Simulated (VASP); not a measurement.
CaF2: single point with PBE

Crystal: CaF2.

```
Ca F
1.0
     0.00000    2.62271    2.62271
     2.62271    0.00000    2.62271
     2.62271    2.62271    0.00000
Ca F
1 2
Direct
  0.00000 0.00000 0.00000
  0.25000 0.25000 0.25000
  0.75000 0.75000 0.75000
```

```
Program             : VASP 6.6.1
Task                : single point
Functional          : PBE
Potentials or basis : VASP PAW PBE potentials, release 64 (Ca_sv, F)
Cutoff              : 600 eV
k mesh              : 8 × 8 × 8
Occupations         : gaussian, width 0.01 eV
Spin                : no spin polarisation
```

The pressure is 16.5 GPa and the band gap on the k mesh is 8.03 eV, indirect (least direct gap 8.31 eV).

Levels at points of the mesh, in eV from the valence-band top:
| k point | band 8 | band 9 | band 10 | band 11 | band 12 | band 13 | band 14 | band 15 | band 16 | band 17 |
| --- | --- | --- | --- | --- | --- | --- | --- | --- | --- | --- |
| (0.00, 0.00, 0.00) | -2.52 | -2.52 | -0.28 | -0.28 | -0.28 | 8.03 | 9.62 | 9.62 | 12.22 | 12.22 |
| (0.50, 0.00, 0.00) | -1.83 | -1.44 | -1.39 | -0.91 | -0.91 | 9.91 | 9.91 | 10.55 | 11.35 | 11.85 |
| (0.50, 0.50, 0.00) | -1.81 | -1.81 | -0.45 | -0.45 | 0.00 | 8.45 | 10.24 | 10.74 | 11.70 | 11.70 |

Run time: 16 s on 1 thread of Intel(R) Xeon(R) 6975P-C (Granite Rapids), with other jobs on the host, peak memory 0.17 GiB.

A k mesh can miss the band edges. A hybrid or GW would open this gap; PBE tends to underestimate it.
